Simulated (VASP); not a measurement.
# In3Sb (Pm-3m) in VASP: single point with PBEsol

Aim: the single point of In3Sb with PBEsol.

All numbers are computed with VASP 6.6.1; they aren't measurements. Logs are shortened: lines on timing, memory, paths and dates and some standing lists are left out, and cuts for length are marked.

## Step 1: The cell of the first run

The structure is cubic, space group Pm-3m (No. 221). The conventional cell has a = 4.837 Å, b = 4.837 Å, c = 4.837 Å, α = 90.00°, β = 90.00°, γ = 90.00°. Within 4.5 Å of In (site symmetry 4/mmm) lie 8 In at 3.42 Å and 4 Sb at 3.42 Å. Within 4.5 Å of Sb (site symmetry m-3m) lie 12 In at 3.42 Å.

## Step 2: Single point, PBEsol

File INCAR:

```
SYSTEM = In3Sb
PREC = Accurate
ENCUT = 500
EDIFF = 1E-6
ISMEAR = -1
SIGMA = 0.05
LREAL = .False.
LASPH = .True.
NELM = 120
ALGO = Normal
ISIF = 2
LWAVE = .False.
LCHARG = .False.
GGA = PS
NBANDS = 30
GGA_COMPAT = .False.
```

File KPOINTS:

```
regular mesh
0
Gamma
  4 4 4
  0 0 0
```

File POSCAR:

```
In3Sb
1.0
    4.8369620000      0.0000000000      0.0000000000
    0.0000000000      4.8369620000      0.0000000000
    0.0000000000      0.0000000000      4.8369620000
In Sb
3 1
Direct
    0.5000000000      0.5000000000      0.0000000000
    0.5000000000      0.0000000000      0.5000000000
    0.0000000000      0.5000000000      0.5000000000
    0.0000000000      0.0000000000      0.0000000000
```

Potentials or basis: VASP PAW PBE potentials, release 64 (In_d, Sb).

Launch:

```bash
> cat potpaw_PBE.64/In_d/POTCAR potpaw_PBE.64/Sb/POTCAR > POTCAR
> mpirun -np 1 vasp_std > vasp.out
```

OUTCAR:

```text
SYSTEM = In3Sb
   PREC = Accurate
   ENCUT = 500
   EDIFF = 1E-6
   ISMEAR = -1
   LREAL = .False.
   LASPH = .True.
   NELM = 120
   ISIF = 2
   GGA = PS

 ion  position               nearest neighbor table
   1  0.500  0.500  0.000-   2 3.42   3 3.42   4 3.42   2 3.42   3 3.42   2 3.42   4 3.42   2 3.42
                             3 3.42   4 3.42   3 3.42   4 3.42
   2  0.500  0.000  0.500-   1 3.42   3 3.42   4 3.42   1 3.42   4 3.42   1 3.42   3 3.42   1 3.42
                             3 3.42   4 3.42   4 3.42   3 3.42
   3  0.000  0.500  0.500-   1 3.42   2 3.42   4 3.42   1 3.42   4 3.42   2 3.42   4 3.42   4 3.42
                             1 3.42   2 3.42   1 3.42   2 3.42
   4  0.000  0.000  0.000-   1 3.42   2 3.42   3 3.42   2 3.42   3 3.42   1 3.42   3 3.42   3 3.42
                             1 3.42   2 3.42   2 3.42   1 3.42

  LATTYP: Found a simple cubic cell.
 ALAT       =     4.8369620000

  Lattice vectors:

 A1 = (   4.8369620000,   0.0000000000,   0.0000000000)
 A2 = (   0.0000000000,   4.8369620000,   0.0000000000)
 A3 = (   0.0000000000,   0.0000000000,   4.8369620000)

Analysis of symmetry for initial positions (statically):
=====================================================================
 Subroutine PRICEL returns:
 Original cell was already a primitive cell.

 Routine SETGRP: Setting up the symmetry group for a
 simple cubic supercell.

 Subroutine GETGRP returns: Found 48 space group operations
 (whereof 48 operations were pure point group operations)
 out of a pool of 48 trial point group operations.

The static configuration has the point symmetry O_h .

Analysis of symmetry for dynamics (positions and initial velocities):
=====================================================================
 Subroutine PRICEL returns:
 Original cell was already a primitive cell.

 Routine SETGRP: Setting up the symmetry group for a
 simple cubic supercell.

 Subroutine GETGRP returns: Found 48 space group operations
 (whereof 48 operations were pure point group operations)
 out of a pool of 48 trial point group operations.

The dynamic configuration has the point symmetry O_h .

 Subroutine INISYM returns: Found 48 space group operations
 (whereof 48 operations are pure point group operations),
 and found     1 'primitive' translations

----------------------------------------------------------------------------------------

                                     Primitive cell

  volume of cell :     113.1665

  direct lattice vectors                    reciprocal lattice vectors
     4.836962000  0.000000000  0.000000000     0.206741339  0.000000000  0.000000000
     0.000000000  4.836962000  0.000000000     0.000000000  0.206741339  0.000000000
     0.000000000  0.000000000  4.836962000     0.000000000  0.000000000  0.206741339

  length of vectors
     4.836962000  4.836962000  4.836962000     0.206741339  0.206741339  0.206741339

  position of ions in fractional coordinates (direct lattice)
     0.500000000  0.500000000  0.000000000
     0.500000000  0.000000000  0.500000000
     0.000000000  0.500000000  0.500000000
     0.000000000  0.000000000  0.000000000

  ion indices of the primitive-cell ions
   primitive index   ion index
                 1           1
                 2           2
                 3           3
                 4           4

----------------------------------------------------------------------------------------

 KPOINTS: regular mesh

Automatic generation of k-mesh.
 Grid dimensions read from file:
 generate k-points for:    4    4    4

 Generating k-lattice:

  Cartesian coordinates                     Fractional coordinates (reciprocal lattice)
     0.051685335  0.000000000  0.000000000     0.250000000  0.000000000  0.000000000
     0.000000000  0.051685335  0.000000000     0.000000000  0.250000000  0.000000000
     0.000000000  0.000000000  0.051685335     0.000000000  0.000000000  0.250000000

  Length of vectors
     0.051685335  0.051685335  0.051685335

  Shift w.r.t. Gamma in fractional coordinates (k-lattice)
     0.000000000  0.000000000  0.000000000

 Subroutine IBZKPT returns following result:
 ===========================================

 Found     10 irreducible k-points:

 Following reciprocal coordinates:
            Coordinates               Weight
  0.000000  0.000000  0.000000      1.000000
  0.250000  0.000000  0.000000      6.000000
  0.500000  0.000000  0.000000      3.000000
  0.250000  0.250000  0.000000     12.000000
  0.500000  0.250000  0.000000     12.000000
  0.500000  0.500000  0.000000      3.000000
  0.250000  0.250000  0.250000      8.000000
  0.500000  0.250000  0.250000     12.000000
  0.500000  0.500000  0.250000      6.000000
  0.500000  0.500000  0.500000      1.000000
   k-points           NKPTS =     10   k-points in BZ     NKDIM =     10   number of bands    NBANDS=     30
   number of dos      NEDOS =    301   number of ions     NIONS =      4
   total plane-waves  NPLWV =  46656
   dimension x,y,z NGX =    36 NGY =   36 NGZ =   36
   dimension x,y,z NGXF=    72 NGYF=   72 NGZF=   72
   ions per type =               3   1
   NGX,Y,Z   is equivalent  to a cutoff of  12.37, 12.37, 12.37 a.u.
   NGXF,Y,Z  is equivalent  to a cutoff of  24.75, 24.75, 24.75 a.u.
 SYSTEM =  In3Sb
   PREC   = accura    normal or accurate (medium, high low for compatibility)
   ISTART =      0    job   : 0-new  1-cont  2-samecut
   ICHARG =      2    charge: 1-file 2-atom 10-const
   ISPIN  =      1    spin polarized calculation?
   LNONCOLLINEAR =      F non collinear calculations
   LSORBIT =      F    spin-orbit coupling
   LASPH  =      T    aspherical Exc in radial PAW
   ENCUT  =  500.0 eV  36.75 Ry    6.06 a.u.   8.82  8.82  8.82*2*pi/ulx,y,z
   NELM   =    120;   NELMIN=  2; NELMDL= -5     # of ELM steps
   EDIFF  = 0.1E-05   stopping-criterion for ELM
   LREAL  =      F    real-space projection
   EDIFFG = 0.1E-04   stopping-criterion for IOM
   NSW    =      0    number of steps for IOM
   IBRION =     -1    ionic relax: 0-MD 1-quasi-New 2-CG
   NFREE  =      0    steps in history (QN), initial steepest desc. (CG)
   ISIF   =      2    stress and relaxation
   ISYM   =      2    0-nonsym 1-usesym 2-fastsym
   POTIM  = 0.5000    time-step for ionic-motion
   TEBEG  =    0.0;   TEEND  =   0.0 temperature during run
   PSTRESS=    0.0 pullay stress
   NELECT =      44.0000    total number of electrons
   NUPDOWN=      -1.0000    fix difference up-down
   EMIN   =  10.00;   EMAX   =-10.00  energy-range for DOS
   EFERMI =   0.00;   METHOD = LEGACY
   ISMEAR =    -1;   SIGMA  =   0.05  broadening in eV -4-tet -1-fermi 0-gaus
   EFERMI_NEDOS =   21; number of points for ismear=-14 and -15
   IALGO  =     38    algorithm
   IMIX   =      4    mixing-type and parameters
     AMIX     =   0.40;   BMIX     =  1.00
     AMIX_MAG =   1.60;   BMIX_MAG =  1.00
  volume/ion in A,a.u.               =      28.29       190.92
  Fermi-wavevector in a.u.,A,eV,Ry     =   1.194867  2.257972 19.425148  1.427708
  Thomas-Fermi vector in A             =   2.330847
   LORBIT       =      0    0 simple, 1 ext, 2 COOP (PROOUT), +10 PAW based schemes
   GGA     = PS    functional components
   LHFCALC =     F    Hartree Fock is set to
   AEXX    =    0.0000 exact exchange contribution
   IVDW    =     0    specifies the selected vdW correction
   LEPSILON=     F    determine dielectric tensor
   LRPA    =     F    only Hartree local field effects (RPA)
 non-spin polarized calculation
  energy-cutoff  :      500.00
  volume of cell :      113.17
 maximum number of plane-waves:      2897
 NGX is ok and might be reduce to    36

 number of electron      43.9999994 magnetization

 Free energy of the ion-electron system (eV)
  ---------------------------------------------------
  ext. energy  EPLUGINS =         0.00000000
  ---------------------------------------------------
  free energy    TOTEN  =       -13.30495795 eV

  energy without entropy =      -13.27106471  energy(sigma->0) =      -13.28801133

 E-fermi :   6.9193     XC(G=0): -10.0549

 val. band max:        6.8995205222   @ k =   0.5000   0.0000   0.0000
 cond. band min:       6.9273199006   @ k =   0.2500   0.2500   0.0000
 fundamental gap:      0.0277993784
 Fermi energy:         6.9193410089

 k-point     1 :       0.0000    0.0000    0.0000
  band No.  band energies     occupation
      1      -7.8440      2.00000
      2      -7.8399      2.00000
      3      -7.8399      2.00000
      4      -7.8399      2.00000
      5      -7.7039      2.00000
      6      -7.7039      2.00000
[... 22 lines left out ...]
     29      12.7130      0.00000
     30      13.1647      0.00000

 k-point     2 :       0.2500    0.0000    0.0000
  band No.  band energies     occupation
      1      -7.8316      2.00000
      2      -7.8019      2.00000
      3      -7.7883      2.00000
      4      -7.7883      2.00000
      5      -7.6980      2.00000
      6      -7.6705      2.00000
[... 22 lines left out ...]
     29      13.4063      0.00000
     30      13.5886      0.00000

 k-point     3 :       0.5000    0.0000    0.0000
  band No.  band energies     occupation
      1      -7.8228      2.00000
      2      -7.7418      2.00000
      3      -7.6836      2.00000
      4      -7.6788      2.00000
      5      -7.6788      2.00000
      6      -7.6390      2.00000
[... 22 lines left out ...]
     29      11.4738      0.00000
     30      12.3716      0.00000

 k-point     4 :       0.2500    0.2500    0.0000
  band No.  band energies     occupation
      1      -7.7957      2.00000
      2      -7.7859      2.00000
      3      -7.7655      2.00000
      4      -7.7453      2.00000
      5      -7.6832      2.00000
      6      -7.6486      2.00000
[... 22 lines left out ...]
     29      11.5566      0.00000
     30      12.1490      0.00000

 k-point     5 :       0.5000    0.2500    0.0000
  band No.  band energies     occupation
      1      -7.7767      2.00000
      2      -7.7304      2.00000
      3      -7.7134      2.00000
      4      -7.6792      2.00000
      5      -7.6783      2.00000
      6      -7.6388      2.00000
[... 22 lines left out ...]
     29      10.5252      0.00000
     30      12.9941      0.00000

 k-point     6 :       0.5000    0.5000    0.0000
  band No.  band energies     occupation
      1      -7.7354      2.00000
      2      -7.7354      2.00000
      3      -7.6981      2.00000
      4      -7.6808      2.00000
      5      -7.6397      2.00000
      6      -7.6382      2.00000
[... 22 lines left out ...]
     29      12.4959      0.00000
     30      13.7124      0.00000

 k-point     7 :       0.2500    0.2500    0.2500
  band No.  band energies     occupation
      1      -7.7977      2.00000
      2      -7.7555      2.00000
      3      -7.7555      2.00000
      4      -7.7134      2.00000
      5      -7.6791      2.00000
      6      -7.6535      2.00000
[... 22 lines left out ...]
     29      11.9851      0.00000
     30      14.0227      0.00000

 k-point     8 :       0.5000    0.2500    0.2500
  band No.  band energies     occupation
      1      -7.7703      2.00000
      2      -7.7345      2.00000
      3      -7.7197      2.00000
      4      -7.6997      2.00000
      5      -7.6952      2.00000
      6      -7.6941      2.00000
[... 22 lines left out ...]
     29      12.7361      0.00000
     30      12.8673      0.00000

 k-point     9 :       0.5000    0.5000    0.2500
  band No.  band energies     occupation
      1      -7.7523      2.00000
      2      -7.7392      2.00000
      3      -7.7392      2.00000
      4      -7.7329      2.00000
      5      -7.6984      2.00000
      6      -7.6984      2.00000
[... 22 lines left out ...]
     29      12.9156      0.00000
     30      14.0376      0.00000

 k-point    10 :       0.5000    0.5000    0.5000
  band No.  band energies     occupation
      1      -7.7927      2.00000
      2      -7.7552      2.00000
      3      -7.7552      2.00000
      4      -7.7552      2.00000
      5      -7.7154      2.00000
      6      -7.7154      2.00000
[... 22 lines left out ...]
     29      14.5448      0.00000
     30      14.5718      0.00000

------------------------ aborting loop because EDIFF is reached ----------------------------------------

  FORCE on cell =-STRESS in cart. coord.  units (eV):
  Direction    XX          YY          ZZ          XY          YZ          ZX
  --------------------------------------------------------------------------------------
  -------------------------------------------------------------------------------------
  Total       -2.2661537     -2.2661537     -2.2661537     -0.0000000      0.0000000     -0.0000000
  in kB      -32.0835138    -32.0835138    -32.0835138     -0.0000000      0.0000000     -0.0000000
  external PRESSURE =     -32.0835138 kB  Pullay stress =       0.0000000 kB

 VOLUME and BASIS-vectors are now :
 -----------------------------------------------------------------------------
  energy-cutoff  :      500.00
  volume of cell :      113.17
      direct lattice vectors                 reciprocal lattice vectors
     4.836962000  0.000000000  0.000000000     0.206741339  0.000000000  0.000000000
     0.000000000  4.836962000  0.000000000     0.000000000  0.206741339  0.000000000
     0.000000000  0.000000000  4.836962000     0.000000000  0.000000000  0.206741339

 POSITION                                       TOTAL-FORCE (eV/Angst)
 -----------------------------------------------------------------------------------
      2.41848      2.41848      0.00000         0.000000      0.000000      0.000000
      2.41848      0.00000      2.41848         0.000000      0.000000      0.000000
      0.00000      2.41848      2.41848         0.000000      0.000000      0.000000
      0.00000      0.00000      0.00000         0.000000      0.000000      0.000000
 -----------------------------------------------------------------------------------
    total drift:                                0.000000      0.000000      0.000000

  FREE ENERGIE OF THE ION-ELECTRON SYSTEM (eV)
  ---------------------------------------------------
  free  energy   TOTEN  =       -13.3049579490 eV

  energy  without entropy=      -13.2710647144  energy(sigma->0) =      -13.28801133
```

Run time: 28 s. Hardware: 1 thread of Intel Xeon 8481C, shared host; peak memory 0.21 GiB.

Results:

```
Free energy            : -13.3050 eV
Pressure               : -3.2 GPa
Band gap on the k mesh : zero (bands 22 and 23 overlap by 3.40 eV)
```

Levels at points of the mesh, in eV from the Fermi level:
```
           k point  band 19  band 20  band 21  band 22  band 23  band 24  band 25  band 26
(0.00, 0.00, 0.00)    -3.00    -3.00    -2.56    -2.56     2.07     2.07     2.07     3.63
(0.50, 0.00, 0.00)    -2.01    -1.71    -1.71    -0.39    -0.39    -0.02     0.90     4.17
(0.50, 0.50, 0.00)    -5.87    -0.76    -0.30     0.10     0.10     1.14     1.36     1.36
(0.50, 0.50, 0.50)    -4.60    -4.11    -4.11    -4.11    -3.30     5.05     5.05     5.05
```

Caveat: the cell stands under tension; the PAW data sets were made with another functional, which shifts forces and pressure a little; spin-orbit coupling is left out, which moves the levels of the heavy elements.

The gap in the log of VASP goes by the Fermi energy; the results here count the filled bands.